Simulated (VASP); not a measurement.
# SrRe (Pm-3m) in VASP: notebook, part 2 of 2

VASP 6.6.1. Earlier steps stand in the parts before.

## (3) Single point, PBE (24.09 Å³/atom)

File INCAR:

```
PREC = Accurate
ENCUT = 600
EDIFF = 1E-6
ISMEAR = 0
SIGMA = 0.05
LREAL = False
LASPH = True
NELM = 120
ALGO = Normal
ISIF = 2
LWAVE = False
LCHARG = True
GGA = PE
LELF = True
LVHAR = True
NBANDS = 16
GGA_COMPAT = False
```

File KPOINTS:

```
Automatic mesh
0
Gamma
  6 6 6
```

File POSCAR:

```
SrRe
1.0
    3.6386404770      0.0000000000      0.0000000000
    0.0000000000      3.6386404770      0.0000000000
    0.0000000000      0.0000000000      3.6386404770
Sr Re
1 1
Direct
    0.0000000000      0.0000000000      0.0000000000
    0.5000000000      0.5000000000      0.5000000000
```

Potentials or basis: VASP PAW PBE potentials, release 64 (Sr_sv, Re).

Launch:

```sh
$ cat potpaw_PBE.64/Sr_sv/POTCAR potpaw_PBE.64/Re/POTCAR > POTCAR
$ mpirun -np 1 vasp_std > vasp.out
```

OUTCAR:

```text
PREC = Accurate
   ENCUT = 600
   EDIFF = 1E-6
   ISMEAR = 0
   LREAL = False
   LASPH = True
   NELM = 120
   ISIF = 2
   GGA = PE

 ion  position               nearest neighbor table
   1  0.000  0.000  0.000-   2 3.15   2 3.15   2 3.15   2 3.15   2 3.15   2 3.15   2 3.15   2 3.15

   2  0.500  0.500  0.500-   1 3.15   1 3.15   1 3.15   1 3.15   1 3.15   1 3.15   1 3.15   1 3.15

  LATTYP: Found a simple cubic cell.
 ALAT       =     3.6386404770

  Lattice vectors:

 A1 = (   3.6386404770,   0.0000000000,   0.0000000000)
 A2 = (   0.0000000000,   3.6386404770,   0.0000000000)
 A3 = (   0.0000000000,   0.0000000000,   3.6386404770)

Analysis of symmetry for initial positions (statically):
=====================================================================
 Subroutine PRICEL returns:
 Original cell was already a primitive cell.

 Routine SETGRP: Setting up the symmetry group for a
 simple cubic supercell.

 Subroutine GETGRP returns: Found 48 space group operations
 (whereof 48 operations were pure point group operations)
 out of a pool of 48 trial point group operations.

The static configuration has the point symmetry O_h .

Analysis of symmetry for dynamics (positions and initial velocities):
[... 154 lines left out ...]

 E-fermi :   3.4578     XC(G=0): -10.6748

 val. band max:        3.4430639567   @ k =   0.3333   0.3333   0.0000
 cond. band min:       3.4615376688   @ k =   0.5000   0.1667   0.1667
 fundamental gap:      0.0184737121
 Fermi energy:         3.4578169222

 k-point     1 :       0.0000    0.0000    0.0000
  band No.  band energies     occupation
      1     -30.1380      2.00000
      2     -12.0667      2.00000
      3     -12.0667      2.00000
      4     -12.0667      2.00000
      5      -1.6240      2.00000
      6       1.3081      2.00000
[... 357 lines left out ...]
      3     -12.5241      2.00000
      4     -12.5241      2.00000
      5       2.9096      2.00000
      6       2.9096      2.00000
[... 8 lines left out ...]
     15      13.1933      0.00000
     16      14.2831      0.00000

------------------------ aborting loop because EDIFF is reached ----------------------------------------

  FORCE on cell =-STRESS in cart. coord.  units (eV):
  Direction    XX          YY          ZZ          XY          YZ          ZX
  --------------------------------------------------------------------------------------
  -------------------------------------------------------------------------------------
  Total        0.0543933      0.0543933      0.0543933     -0.0000000      0.0000000     -0.0000000
  in kB        1.8090000      1.8090000      1.8090000     -0.0000000      0.0000000     -0.0000000
  external PRESSURE =       1.8090000 kB  Pullay stress =       0.0000000 kB

 VOLUME and BASIS-vectors are now :
 -----------------------------------------------------------------------------
  energy-cutoff  :      600.00
  volume of cell :       48.17
      direct lattice vectors                 reciprocal lattice vectors
     3.638640477  0.000000000  0.000000000     0.274827922  0.000000000  0.000000000
     0.000000000  3.638640477  0.000000000     0.000000000  0.274827922  0.000000000
     0.000000000  0.000000000  3.638640477     0.000000000  0.000000000  0.274827922

 POSITION                                       TOTAL-FORCE (eV/Angst)
 -----------------------------------------------------------------------------------
      0.00000      0.00000      0.00000         0.000000      0.000000      0.000000
      1.81932      1.81932      1.81932         0.000000      0.000000      0.000000
 -----------------------------------------------------------------------------------
    total drift:                                0.000000     -0.000000     -0.000000

  FREE ENERGIE OF THE ION-ELECTRON SYSTEM (eV)
  ---------------------------------------------------
  free  energy   TOTEN  =       -10.2341469984 eV

  energy  without entropy=      -10.2201422502  energy(sigma->0) =      -10.22714462
```

OSZICAR:

```text
N       E                     dE             d eps       ncg     rms          rms(c)
DAV:   1     0.624667475025E+02    0.62467E+02   -0.85271E+03   960   0.120E+03
DAV:   2    -0.837426243685E+01   -0.70841E+02   -0.66206E+02  1032   0.285E+02
DAV:   3    -0.111710644099E+02   -0.27968E+01   -0.27101E+01  1096   0.469E+01
DAV:   4    -0.112913210245E+02   -0.12026E+00   -0.12014E+00   824   0.572E+00
DAV:   5    -0.113094088106E+02   -0.18088E-01   -0.18082E-01  1040   0.178E+00    0.372E+01
DAV:   6    -0.103562405760E+02    0.95317E+00   -0.47662E+00  1104   0.364E+01    0.871E+00
DAV:   7    -0.102519143988E+02    0.10433E+00   -0.59153E-01  1064   0.132E+01    0.819E+00
DAV:   8    -0.102340905496E+02    0.17824E-01   -0.51535E-02  1144   0.308E+00    0.109E+00
DAV:   9    -0.102340221619E+02    0.68388E-04   -0.15585E-03   968   0.586E-01    0.258E-01
DAV:  10    -0.102341512060E+02   -0.12904E-03   -0.32231E-04  1056   0.232E-01    0.987E-02
DAV:  11    -0.102341497291E+02    0.14769E-05   -0.62322E-06   888   0.230E-02    0.582E-02
DAV:  12    -0.102341471419E+02    0.25872E-05   -0.71465E-06  1024   0.279E-02    0.778E-03
DAV:  13    -0.102341469984E+02    0.14347E-06   -0.18763E-07   416   0.364E-03
   1 F= -.10234147E+02 E0= -.10227145E+02  d E =-.140047E-01
```

stdout:

```text
POSCAR found type information on POSCAR SrRe
 POSCAR found :  2 types and       2 ions
 scaLAPACK will be used
 LDA part: xc-table for (Slater+PW92), standard interpolation
 POSCAR, INCAR and KPOINTS ok, starting setup
 FFT: planning ... GRIDC
 FFT: planning ... GRID_SOFT
 FFT: planning ... GRID
 WAVECAR not read
 entering main loop
```

Run time: 24 s. Hardware: 1 thread of Intel Xeon 8481C, shared host; peak memory 0.18 GiB.

Results:

- Free energy: -10.2341 eV
- Pressure: 0.2 GPa
- Band gap on the k mesh: zero (an odd number of electrons rules out a gap without spin polarisation)

Caveat: spin-orbit coupling is left out, which moves the levels of the heavy elements.
